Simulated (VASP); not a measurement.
Here is a VASP 6.6.1 calculation.

Contents of INCAR:

```
ALGO = Normal ; EDIFF = 1E-8
ENCUT = 600 ; GGA = PE
GGA_COMPAT = F ; IBRION = 6
ISIF = 2 ; ISMEAR = 0
IVDW = 12 ; LASPH = T
LCHARG = T ; LREAL = F
LWAVE = F ; NELM = 120
NFREE = 2 ; NSW = 1
POTIM = 0.015 ; PREC = Accurate
SIGMA = 0.01
```

Contents of KPOINTS:

```
k-points
0
Gamma
  8 8 5
```

Contents of POSCAR:

```
BN
1.0
    2.5009260504      0.0000000000      0.0000000000
   -1.2504630252      2.1658654926      0.0000000000
    0.0000000000      0.0000000000      4.1376529905
B N
2 2
Direct
    0.6666666667      0.3333333333      0.0004209398
    0.3333333333      0.6666666667      0.5004209398
    0.6666666667      0.3333333333      0.3745790602
    0.3333333333      0.6666666667      0.8745790602
```

Potentials or basis: VASP PAW PBE potentials, release 64 (B, N).

Command:

```bash
$ cat potpaw_PBE.64/B/POTCAR potpaw_PBE.64/N/POTCAR > POTCAR
$ mpirun -np 1 vasp_std > vasp.out
```

Q: What does it give for the highest phonon frequency at Γ, LO-TO splitting left out?

A: 1158 cm⁻¹.

Q: Estimate the dispersion energy per atom.

A: -0.221 eV.

Phonon frequencies in cm⁻¹ (negative: imaginary):
| q point | frequencies |
| --- | --- |
| (0.000, 0.000, 0.000) | 0 0 0 477 477 1032 1032 1042 1094 1123 1123 1158 |

Caveat: the k points lie up to 0.36 Å⁻¹ apart; the cell stands under pressure or tension, which shifts response properties.

Run time: the PBE+D3(BJ) phonon run behind this took 2.9 min of wall time on one MPI rank of Intel Xeon (Emerald Rapids). The host was shared, so the time is rough.
